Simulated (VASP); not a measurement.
Here is a VASP 6.6.1 calculation.

INCAR

```
  ALGO = Fast
  EDIFF = 1E-6
  ENCUT = 520
  GGA = PE
  ISIF = 2
  ISMEAR = 0
  ISPIN = 2
  LASPH = True
  LCHARG = False
  LMAXMIX = 4
  LORBIT = 11
  LREAL = False
  LWAVE = False
  MAGMOM = 4 4 2
  NBANDS = 24
  NELM = 150
  PREC = Accurate
  SIGMA = 0.1
```

KPOINTS

```
k-points
0
Gamma
  6 6 6
```

Contents of POSCAR:

```
Fe2Ni
1.0
   -1.4874337100      2.4881119400      2.5092253600
    1.4874337100     -2.4881119400      2.5092253600
    1.4874337100      2.4881119400     -2.5092253600
Fe Ni
2 1
Direct
    0.2911019400      0.5000000000      0.7911019400
    0.7088980600      0.5000000000      0.2088980600
    0.0000000000      0.0000000000      0.0000000000
```

Potentials or basis: VASP PAW PBE potentials, release 64 (Fe, Ni).

Run with:

```console
$ cat potpaw_PBE.64/Fe/POTCAR potpaw_PBE.64/Ni/POTCAR > POTCAR
$ mpirun -np 1 vasp_std > vasp.out
```

Problem. What does it give for the net moment?

Solution. 5.65 μB per cell.

Problem. Estimate the site moments.

Solution. Fe +2.43; Ni +0.71 μB.

Problem. Estimate the largest force.

Solution. 1.851 eV/Å.

Problem. Predict the pressure.

Solution. 28.4 GPa.

Stress tensor (GPa, compression positive):
```
 43.13   0.00   0.00
  0.00  66.82   0.00
  0.00   0.00 -24.67
```

Caveat: the k points lie up to 0.41 Å⁻¹ apart; forces of over 1 eV/Å act on the atoms, so gaps and moduli don't describe the material at rest.

Run time: the PBE single point behind this (3 atoms in its input) took 65 s of wall time on one MPI rank of Intel Xeon 6975P-C (Granite Rapids). The host was shared with other jobs.
